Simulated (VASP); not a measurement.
# Bi2Te3 (R-3m) in VASP: further runs

Runs on Bi2Te3. Level: PBE. Tasks: single point.

Everything below comes from runs of VASP 6.6.1. Logs are shortened: lines on timing, memory, paths and dates and some standing lists are left out, and cuts for length are marked.

**1. The cell of the first run**

It takes space group R-3m (No. 166, trigonal). Conventional cell: a = 4.216 Å, b = 4.216 Å, c = 32.803 Å, α = 90.00°, β = 90.00°, γ = 120.00°. Within 4.0 Å of Bi (site symmetry 3m) lie 6 Te at 3.03 to 3.22 Å. Te (site symmetry 3m) has 3 Bi at 3.03 Å and 3 Te at 3.95 Å within 4.0 Å. Te (site symmetry -3m) has 6 Bi at 3.22 Å and 6 Te at 4.22 Å within 4.3 Å.

**2. Single point, PBE (epitaxial xy strain -4.0%)**

File INCAR:

```
ALGO = Normal
EDIFF = 1E-7
ENCUT = 520
GGA = PE
ISIF = 2
ISMEAR = -1
LASPH = T
LCHARG = T
LELF = T
LREAL = F
LVHAR = T
LWAVE = F
NBANDS = 32
NELM = 100
PREC = Accurate
SIGMA = 0.02
```

File KPOINTS:

```
k-points
0
Gamma
  8 8 8
```

File POSCAR:

```
Bi2Te3
1.0
    2.1078965822      1.2169946592     10.9343196004
   -2.1078965822      1.2169946592     10.9343196004
    0.0000000000     -2.4339893183     10.9343196004
Bi Te
2 3
Direct
    0.3977576973      0.3977576973      0.3977576973
    0.6022423027      0.6022423027      0.6022423027
    0.2141510729      0.2141510729      0.2141510729
    0.7858489271      0.7858489271      0.7858489271
    0.0000000000      0.0000000000      0.0000000000
```

Potentials or basis: VASP PAW PBE potentials, release 64 (Bi_d, Te).

Command:

```sh
> cat potpaw_PBE.64/Bi_d/POTCAR potpaw_PBE.64/Te/POTCAR > POTCAR
> mpirun -np 1 vasp_std > vasp.out
```

OUTCAR:

```text
EDIFF = 1E-7
   ENCUT = 520
   GGA = PE
   ISIF = 2
   ISMEAR = -1
   LASPH = T
   LREAL = F
   NELM = 100
   PREC = Accurate

 ion  position               nearest neighbor table
   1  0.398  0.398  0.398-   4 3.03   4 3.03   4 3.03   5 3.22   5 3.22   5 3.22
   2  0.602  0.602  0.602-   3 3.03   3 3.03   3 3.03   5 3.22   5 3.22   5 3.22
   3  0.214  0.214  0.214-   2 3.03   2 3.03   2 3.03
   4  0.786  0.786  0.786-   1 3.03   1 3.03   1 3.03
   5  0.000  0.000  0.000-   2 3.22   2 3.22   1 3.22   1 3.22   2 3.22   1 3.22

  LATTYP: Found a trigonal (rhomboedric) cell.
 ALAT       =    11.2019484522
 COS(alpha) =     0.9291823591

  Lattice vectors:

 A1 = (   2.1078965822,   1.2169946592,  10.9343196004)
 A2 = (  -2.1078965822,   1.2169946592,  10.9343196004)
 A3 = (   0.0000000000,  -2.4339893183,  10.9343196004)

Analysis of symmetry for initial positions (statically):
=====================================================================
 Subroutine PRICEL returns:
 Original cell was already a primitive cell.

 Routine SETGRP: Setting up the symmetry group for a
 trigonal (rhombohedral) supercell.

 Subroutine GETGRP returns: Found 12 space group operations
 (whereof 12 operations were pure point group operations)
 out of a pool of 12 trial point group operations.

The static configuration has the point symmetry D_3d.

Analysis of symmetry for dynamics (positions and initial velocities):
=====================================================================
 Subroutine PRICEL returns:
 Original cell was already a primitive cell.

 Routine SETGRP: Setting up the symmetry group for a
 trigonal (rhombohedral) supercell.

 Subroutine GETGRP returns: Found 12 space group operations
 (whereof 12 operations were pure point group operations)
 out of a pool of 12 trial point group operations.

The dynamic configuration has the point symmetry D_3d.

 Subroutine INISYM returns: Found 12 space group operations
 (whereof 12 operations are pure point group operations),
 and found     1 'primitive' translations

----------------------------------------------------------------------------------------

                                     Primitive cell

  volume of cell :     168.2988

  direct lattice vectors                    reciprocal lattice vectors
     2.107896582  1.216994659 10.934319600     0.237203288  0.136949382  0.030485055
    -2.107896582  1.216994659 10.934319600    -0.237203288  0.136949382  0.030485055
     0.000000000 -2.433989318 10.934319600     0.000000000 -0.273898764  0.030485055

  length of vectors
    11.201948452 11.201948452 11.201948452     0.275590043  0.275590043  0.275590043

  position of ions in fractional coordinates (direct lattice)
     0.397757697  0.397757697  0.397757697
     0.602242303  0.602242303  0.602242303
     0.214151073  0.214151073  0.214151073
     0.785848927  0.785848927  0.785848927
     0.000000000  0.000000000  0.000000000

  ion indices of the primitive-cell ions
   primitive index   ion index
                 1           1
                 2           2
                 3           3
                 4           4
                 5           5

----------------------------------------------------------------------------------------

 KPOINTS: k-points

Automatic generation of k-mesh.
 Grid dimensions read from file:
 generate k-points for:    8    8    8

 Generating k-lattice:

  Cartesian coordinates                     Fractional coordinates (reciprocal lattice)
     0.029650411  0.017118673  0.003810632     0.125000000  0.000000000  0.000000000
    -0.029650411  0.017118673  0.003810632     0.000000000  0.125000000  0.000000000
     0.000000000 -0.034237346  0.003810632     0.000000000  0.000000000  0.125000000

  Length of vectors
     0.034448755  0.034448755  0.034448755

  Shift w.r.t. Gamma in fractional coordinates (k-lattice)
     0.000000000  0.000000000  0.000000000

 Subroutine IBZKPT returns following result:
 ===========================================

 Found     65 irreducible k-points:

 Following reciprocal coordinates:
            Coordinates               Weight
  0.000000  0.000000  0.000000      1.000000
  0.125000  0.000000  0.000000      6.000000
  0.250000  0.000000  0.000000      6.000000
  0.375000  0.000000 -0.000000      6.000000
  0.500000  0.000000  0.000000      3.000000
  0.125000  0.125000  0.000000      6.000000
[... 16 lines left out ...]
  0.250000  0.125000  0.125000      6.000000
  0.375000  0.125000  0.125000      6.000000
 [... further k-points ...]
   k-points           NKPTS =     65   k-points in BZ     NKDIM =     65   number of bands    NBANDS=     32
   number of dos      NEDOS =    301   number of ions     NIONS =      5
   total plane-waves  NPLWV = 592704
   dimension x,y,z NGX =    84 NGY =   84 NGZ =   84
   dimension x,y,z NGXF=   168 NGYF=  168 NGZF=  168
   ions per type =               2   3
   NGX,Y,Z   is equivalent  to a cutoff of  12.47, 12.47, 12.47 a.u.
   NGXF,Y,Z  is equivalent  to a cutoff of  24.93, 24.93, 24.93 a.u.
 SYSTEM =  unknown system
   PREC   = accura    normal or accurate (medium, high low for compatibility)
   ISTART =      0    job   : 0-new  1-cont  2-samecut
   ICHARG =      2    charge: 1-file 2-atom 10-const
   ISPIN  =      1    spin polarized calculation?
   LNONCOLLINEAR =      F non collinear calculations
   LSORBIT =      F    spin-orbit coupling
   LASPH  =      T    aspherical Exc in radial PAW
   ENCUT  =  520.0 eV  38.22 Ry    6.18 a.u.  20.83 20.83 20.83*2*pi/ulx,y,z
   NELM   =    100;   NELMIN=  2; NELMDL= -5     # of ELM steps
   EDIFF  = 0.1E-06   stopping-criterion for ELM
   LREAL  =      F    real-space projection
   EDIFFG = 0.1E-05   stopping-criterion for IOM
   NSW    =      0    number of steps for IOM
   IBRION =     -1    ionic relax: 0-MD 1-quasi-New 2-CG
   NFREE  =      0    steps in history (QN), initial steepest desc. (CG)
   ISIF   =      2    stress and relaxation
   ISYM   =      2    0-nonsym 1-usesym 2-fastsym
   POTIM  = 0.5000    time-step for ionic-motion
   TEBEG  =    0.0;   TEEND  =   0.0 temperature during run
   PSTRESS=    0.0 pullay stress
   NELECT =      48.0000    total number of electrons
   NUPDOWN=      -1.0000    fix difference up-down
   EMIN   =  10.00;   EMAX   =-10.00  energy-range for DOS
   EFERMI =   0.00;   METHOD = LEGACY
   ISMEAR =    -1;   SIGMA  =   0.02  broadening in eV -4-tet -1-fermi 0-gaus
   EFERMI_NEDOS =   21; number of points for ismear=-14 and -15
   IALGO  =     38    algorithm
   IMIX   =      4    mixing-type and parameters
     AMIX     =   0.40;   BMIX     =  1.00
     AMIX_MAG =   1.60;   BMIX_MAG =  1.00
  volume/ion in A,a.u.               =      33.66       227.15
  Fermi-wavevector in a.u.,A,eV,Ry     =   1.077610  2.036387 15.799672  1.161243
  Thomas-Fermi vector in A             =   2.213526
   LORBIT       =      0    0 simple, 1 ext, 2 COOP (PROOUT), +10 PAW based schemes
   GGA     = PE    functional components
   LHFCALC =     F    Hartree Fock is set to
   AEXX    =    0.0000 exact exchange contribution
   IVDW    =     0    specifies the selected vdW correction
   LEPSILON=     F    determine dielectric tensor
   LRPA    =     F    only Hartree local field effects (RPA)
 non-spin polarized calculation
  energy-cutoff  :      520.00
  volume of cell :      168.30
 maximum number of plane-waves:      4568
   NGX = 41   NGY = 41   NGZ = 41

 number of electron      48.0000006 magnetization

 Free energy of the ion-electron system (eV)
  ---------------------------------------------------
  ext. energy  EPLUGINS =         0.00000000
  ---------------------------------------------------
  free energy    TOTEN  =       -18.17560838 eV

  energy without entropy =      -18.17560838  energy(sigma->0) =      -18.17560838

 E-fermi :   6.5738     XC(G=0):  -9.3251

 val. band max:        6.2734382245   @ k =   0.0000   0.0000   0.0000
 cond. band min:       6.9110964704   @ k =   0.5000   0.5000   0.0000
 fundamental gap:      0.6376582459
 Fermi energy:         6.5737749574

 k-point     1 :       0.0000    0.0000    0.0000
  band No.  band energies     occupation
      1     -16.9589      2.00000
      2     -16.9589      2.00000
      3     -16.9578      2.00000
      4     -16.9578      2.00000
      5     -16.9428      2.00000
      6     -16.9413      2.00000
[... 24 lines left out ...]
     31      10.8250      0.00000
     32      12.1722      0.00000

 k-point     2 :       0.1250    0.0000    0.0000
  band No.  band energies     occupation
      1     -16.9602      2.00000
      2     -16.9590      2.00000
      3     -16.9561      2.00000
      4     -16.9549      2.00000
      5     -16.9413      2.00000
      6     -16.9398      2.00000
[... 24 lines left out ...]
     31      10.9176      0.00000
     32      11.4951      0.00000

 k-point     3 :       0.2500    0.0000    0.0000
  band No.  band energies     occupation
      1     -16.9643      2.00000
      2     -16.9626      2.00000
      3     -16.9502      2.00000
      4     -16.9490      2.00000
      5     -16.9438      2.00000
      6     -16.9421      2.00000
[... 24 lines left out ...]
     31      10.1946      0.00000
     32      11.9130      0.00000

 k-point     4 :       0.3750    0.0000   -0.0000
  band No.  band energies     occupation
      1     -16.9691      2.00000
      2     -16.9670      2.00000
      3     -16.9472      2.00000
      4     -16.9472      2.00000
      5     -16.9453      2.00000
      6     -16.9452      2.00000
[... 654 lines left out ...]
     31      10.8428      0.00000
     32      12.0937      0.00000

 k-point    23 :       0.2500    0.1250    0.1250
  band No.  band energies     occupation
      1     -16.9602      2.00000
      2     -16.9590      2.00000
      3     -16.9561      2.00000
      4     -16.9549      2.00000
      5     -16.9413      2.00000
      6     -16.9398      2.00000
[... 24 lines left out ...]
     31      10.9088      0.00000
     32      11.5506      0.00000

 k-point    24 :       0.3750    0.1250    0.1250
  band No.  band energies     occupation
      1     -16.9643      2.00000
      2     -16.9626      2.00000
      3     -16.9502      2.00000
      4     -16.9490      2.00000
      5     -16.9439      2.00000
      6     -16.9421      2.00000
[... 24 lines left out ...]
     31      10.2181      0.00000
     32      11.7656      0.00000

 [... further k-points ...]

------------------------ aborting loop because EDIFF is reached ----------------------------------------

  FORCE on cell =-STRESS in cart. coord.  units (eV):
  Direction    XX          YY          ZZ          XY          YZ          ZX
  --------------------------------------------------------------------------------------
  -------------------------------------------------------------------------------------
  Total        4.8289004      4.8289004      1.8370226      0.0000000      0.0000000      0.0000000
  in kB       45.9703540     45.9703540     17.4881591      0.0000000      0.0000000      0.0000000
  external PRESSURE =      36.4762890 kB  Pullay stress =       0.0000000 kB

 VOLUME and BASIS-vectors are now :
 -----------------------------------------------------------------------------
  energy-cutoff  :      520.00
  volume of cell :      168.30
      direct lattice vectors                 reciprocal lattice vectors
     2.107896582  1.216994659 10.934319600     0.237203288  0.136949382  0.030485055
    -2.107896582  1.216994659 10.934319600    -0.237203288  0.136949382  0.030485055
     0.000000000 -2.433989318 10.934319600     0.000000000 -0.273898764  0.030485055

 POSITION                                       TOTAL-FORCE (eV/Angst)
 -----------------------------------------------------------------------------------
      0.00000      0.00000     13.04763         0.000000     -0.000000     -0.088526
      0.00000      0.00000     19.75533         0.000000      0.000000      0.088526
      0.00000      0.00000      7.02479         0.000000     -0.000000     -0.198064
      0.00000      0.00000     25.77817         0.000000      0.000000      0.198064
      0.00000      0.00000      0.00000         0.000000     -0.000000     -0.000000
 -----------------------------------------------------------------------------------
    total drift:                                0.000000     -0.000000      0.000000

  FREE ENERGIE OF THE ION-ELECTRON SYSTEM (eV)
  ---------------------------------------------------
  free  energy   TOTEN  =       -18.1756083830 eV

  energy  without entropy=      -18.1756083821  energy(sigma->0) =      -18.17560838
```

It took 23 min on 1 thread of Intel Xeon 6975P-C (Granite Rapids), shared host; peak memory 1.3 GiB.

What came out:

```
Free energy            : -18.1756 eV
Pressure               : 3.6 GPa
Largest force          : 0.198 eV/Å
Band gap on the k mesh : 0.64 eV (least direct gap 0.79 eV)
```

Forces in eV/Å, atoms in the order of the input:
```
Bi   0.000  0.000 -0.089
Bi   0.000  0.000  0.089
Te   0.000  0.000 -0.198
Te   0.000  0.000  0.198
Te   0.000  0.000  0.000
```

Levels at points of the mesh, in eV from the valence-band top:
```tsv
k point	band 21	band 22	band 23	band 24	band 25	band 26	band 27	band 28
(0.00, 0.00, 0.00)	-1.30	-0.60	-0.60	0.00	0.79	1.11	1.11	2.19
(0.50, 0.00, 0.00)	-2.62	-2.41	-0.94	-0.74	0.72	1.38	2.02	2.76
(0.50, 0.50, 0.00)	-2.12	-1.80	-1.56	-1.23	0.64	1.38	1.94	2.72
(0.50, 0.50, 0.50)	-1.17	-0.73	-0.73	-0.53	1.05	1.33	1.33	1.98
```

Caveat: the cell differs from its parent crystal (epitaxial xy strain -4.0%); the cell stands under pressure; spin-orbit coupling is left out, which moves the levels of the heavy elements.

**3. Single point, PBE (epitaxial xy strain -3.0%)**

File INCAR:

```
PREC = Accurate
ENCUT = 520
EDIFF = 1E-7
ISMEAR = -1
SIGMA = 0.02
LREAL = False
LASPH = True
NELM = 100
ALGO = Normal
ISIF = 2
LWAVE = False
LCHARG = False
GGA = PE
NBANDS = 32
```

File KPOINTS:

```
Automatic mesh
0
Gamma
  8 8 8
```

File POSCAR:

```
Bi2Te3
1.0
    2.1298538383      1.2296716869     10.8212156447
   -2.1298538383      1.2296716869     10.8212156447
    0.0000000000     -2.4593433737     10.8212156447
Bi Te
2 3
Direct
    0.3978667335      0.3978667335      0.3978667335
    0.6021332665      0.6021332665      0.6021332665
    0.2140712378      0.2140712378      0.2140712378
    0.7859287622      0.7859287622      0.7859287622
    0.0000000000      0.0000000000      0.0000000000
```

Potentials or basis: VASP PAW PBE potentials, release 64 (Bi_d, Te).

Command:

```sh
> cat potpaw_PBE.64/Bi_d/POTCAR potpaw_PBE.64/Te/POTCAR > POTCAR
> mpirun -np 1 vasp_std > vasp.out
```

It took 23 min on 1 thread of Intel Xeon 6975P-C (Granite Rapids), shared host; peak memory 1.3 GiB.

It converged, with:

```yaml
Free_energy: -18.2492 eV
Pressure: 3.1 GPa
Largest_force: 0.190 eV/Å
Band_gap_on_the_k_mesh: 0.70 eV
```

Forces in eV/Å, atoms in the order of the input:
```
Bi   0.000  0.000 -0.082
Bi   0.000  0.000  0.082
Te   0.000  0.000 -0.190
Te   0.000  0.000  0.190
Te   0.000  0.000  0.000
```

Stress tensor (GPa, compression positive):
```
3.78 0.00 0.00
0.00 3.78 0.00
0.00 0.00 1.65
```

Levels at points of the mesh, in eV from the valence-band top:
| k point | band 20 | band 21 | band 22 | band 23 | band 24 | band 25 | band 26 | band 27 | band 28 | band 29 |
| --- | --- | --- | --- | --- | --- | --- | --- | --- | --- | --- |
| (0.00, 0.00, 0.00) | -1.34 | -1.34 | -0.63 | -0.63 | 0.00 | 0.70 | 1.07 | 1.07 | 2.20 | 2.20 |
| (0.50, 0.00, 0.00) | -3.02 | -2.61 | -2.29 | -0.91 | -0.68 | 0.75 | 1.41 | 2.21 | 2.82 | 3.23 |
| (0.50, 0.50, 0.00) | -2.35 | -2.01 | -1.75 | -1.41 | -1.22 | 0.79 | 1.41 | 1.99 | 2.75 | 2.96 |
| (0.50, 0.50, 0.50) | -1.20 | -1.20 | -0.76 | -0.76 | -0.46 | 0.98 | 1.31 | 1.31 | 1.96 | 1.96 |

Caveat: the cell differs from its parent crystal (epitaxial xy strain -3.0%); the cell stands under pressure; spin-orbit coupling is left out, which moves the levels of the heavy elements. A k mesh can miss the band edges.
